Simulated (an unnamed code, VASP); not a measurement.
Two plane-wave programs on Ti

```
Ti
1.0
     1.46020    0.84305    9.54594
    -1.46020    0.84305    9.54594
     0.00000   -1.68610    9.54594
Ti
4
Direct
  0.04663 0.04663 0.04663
  0.95337 0.95337 0.95337
  0.20886 0.20886 0.20886
  0.79114 0.79114 0.79114
```

Alike in both runs: functional PBE; k mesh 9 × 9 × 9; occupations gaussian, width 0.1 eV; no spin polarisation.

The unnamed code relaxed the structure, and its values are those at the end. VASP's run is a single point on that final structure, the one shown.

```csv
,VASP,unnamed code
version,VASP 6.6.1,unnamed code
potentials or method,"VASP PAW PBE potentials, release 64 (Ti_sv)","scalar-relativistic, plane waves, PAW"
plane-wave cutoff (eV),550,420
valence electrons in the cell,48,48
```

```csv
,VASP,unnamed code,unnamed code less VASP
gap on the k mesh at the Fermi level (eV),none,none,-
pressure (GPa),-0.4,-0.1,+0.26
rms of the force components (eV/Å),0.006,0.003,-0.0029
```

A gap of «none» marks a metal or a gap that the smearing closes. The functional is the same, so the differences come from potentials, cutoffs and numerics.
